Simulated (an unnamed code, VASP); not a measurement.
**Ca in VASP and in the unnamed code**

```
Ca
1.0
     0.00000    2.78625    2.78625
     2.78625    0.00000    2.78625
     2.78625    2.78625    0.00000
Ca
1
Direct
  0.00000 0.00000 0.00000
```

Alike in both runs: task single point; functional r2SCAN; k mesh 14 × 14 × 14; occupations gaussian, width 0.05 eV; no spin polarisation.

|  | VASP | unnamed code |
| --- | --- | --- |
| version | VASP 6.6.1 | unnamed code |
| potentials or method | VASP PAW PBE potentials, release 64 (Ca_sv) | scalar-relativistic, plane waves, PAW |
| plane-wave cutoff (eV) | 550 | 500 |
| valence electrons in the cell | 10 | 10 |

```csv
,VASP,unnamed code,unnamed code less VASP
gap on the k mesh at the Fermi level (eV),none,none,-
pressure (GPa),0.0,0.0,-0.05
```

VASP's potentials were made for PBE, not for r2SCAN. A gap of «none» marks a metal or a gap that the smearing closes.
